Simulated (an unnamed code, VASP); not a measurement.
**LaP: VASP beside the unnamed code**

```
CELL_PARAMETERS angstrom
-0.06025 2.98238 2.98238
2.98238 -0.06025 2.98238
2.98238 2.98238 -0.06025
ATOMIC_POSITIONS crystal
La 0.00000 0.00000 0.00000
P 0.50000 0.50000 0.50000
```

Change from the starting cell: equal xy, yz and zx shear strains of -2 %, crystal datasets.

Alike in both runs: task electric field gradients; functional LDA; k mesh 10 × 10 × 10; occupations fermi-dirac, width 0.03 eV; no spin polarisation.

```csv
,VASP,unnamed code
version,VASP 6.6.1,unnamed code
potentials or method,"VASP PAW LDA potentials, release 64 (La, P), cutoff 520 eV","all-electron PAW with datasets made for the crystal, scalar-relativistic"
```

```csv
,VASP,unnamed code,unnamed code less VASP
pressure (GPa),-3.3,-3.2,+0.05
"traceless stress, the component that is largest in VASP (GPa)",0.64,0.64,+0.001
size of Vzz on the site where it differs most (V/Å²),0.4,0.3,-0.12
```

LDA's correlation is that of Perdew and Zunger in VASP and of Perdew and Wang (1992) in the unnamed code. The unnamed code ran all-electron here, and VASP with PAW potentials.

Spin-orbit coupling is off throughout.

Run times:

- unnamed code: 13 s of wall time on 1 thread of an Arm Neoverse V2, started by `dft run input.yaml --threads 1 --pin off --max-ram 3072MiB --backend cpu --events-out ev --progress --plain --runs-dir out`.

Each run was timed once on a host shared with other jobs, which can slow it. A run may also have computed things that aren't shown. The unnamed code was a development build.
